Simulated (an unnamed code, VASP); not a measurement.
Co: VASP beside the unnamed code

INCAR

```
PREC = Accurate ; ENCUT = 520
EDIFF = 1E-6 ; ISMEAR = 0
SIGMA = 0.01 ; LREAL = False
LASPH = True ; NELM = 150
ALGO = Normal ; ISIF = 2
LWAVE = False ; LCHARG = False
ISPIN = 2 ; MAGMOM = 1.69 1.69
LORBIT = 11 ; LMAXMIX = 4
GGA = PE ; NBANDS = 20
```

Contents of KPOINTS:

```
Automatic mesh
0
Gamma
  14 14 8
```

File POSCAR:

```
Co
1.0
    2.4935221926      0.0000000000      0.0000000000
   -1.2467610963      2.1594535637      0.0000000000
    0.0000000000      0.0000000000      4.0277844638
Co
2
Direct
    0.3333333333      0.6666666667      0.2500000000
    0.6666666667      0.3333333333      0.7500000000
```

Input for the unnamed code:

```yaml
crystal:
  lattice:
    - [2.4935221926, 0.0, 0.0]
    - [-1.2467610963, 2.1594535637, 0.0]
    - [0.0, 0.0, 4.0277844638]
  atoms:
    - { symbol: Co, position: [0.3333333333, 0.6666666667, 0.25], spin: 1.69 }
    - { symbol: Co, position: [0.6666666667, 0.3333333333, 0.75], spin: 1.69 }
hamiltonian:
  xc: pbe
  pseudopotentials:
    kind: paw
    paw:
      Co: "pseudopotentials/Co.paw"
basis:
  ecutwfc: 420
  fft_grid_basis: typed
kpoints:
  mp_grid: { grid: [14, 14, 8], shift: [0, 0, 0] }
magnetization:
  spin_polarized: true
scf:
  occupations: { method: gaussian, width: 0.01 }
  lower_state_search: "off"
output:
  stress: true
  write_density: true
  write_potential: true
  elf: true
  volumetric_format: npy
```

Alike in both runs: task single point; functional PBE; k mesh 14 × 14 × 8; occupations gaussian, width 0.01 eV; collinear spin.

```csv
,VASP,unnamed code
version,VASP 6.6.1,unnamed code
potentials or method,"VASP PAW PBE potentials, release 64 (Co)","plane waves (420 eV) with PAW, scalar-relativistic"
plane-wave cutoff (eV),520,420
valence electrons in the cell,18,34
```

|  | VASP | unnamed code | unnamed code less VASP |
| --- | --- | --- | --- |
| pressure (GPa) | -1.0 | 0.0 | +0.97 |
| traceless stress, the component that is largest in VASP (GPa) | 0.16 | -0.16 | -0.322 |
| net moment per atom (μB) | 1.57 | 1.59 | +0.022 |
| size of the moment on the site where the two differ most (μB) | 1.59 | 1.67 | +0.080 |

Site moments also hang on the region over which each program counts them. VASP's potentials hold 18 valence electrons a cell and the unnamed code's 34, so a difference there can come from the potentials and not from the codes.

Time and hardware:

- unnamed code: 23 s of wall time on 1 thread of an Intel Xeon Platinum 8259CL (Skylake/Cascade Lake), started by `dft run input.yaml --threads 1 --pin off --max-ram 3584MiB --backend cpu --events-out ev --progress --plain --runs-dir out`.

Each time is that of a single run on a host shared with other jobs, which can slow it. A run may also have computed things that aren't shown. The unnamed code was a development build. These times show the scale of the cost.
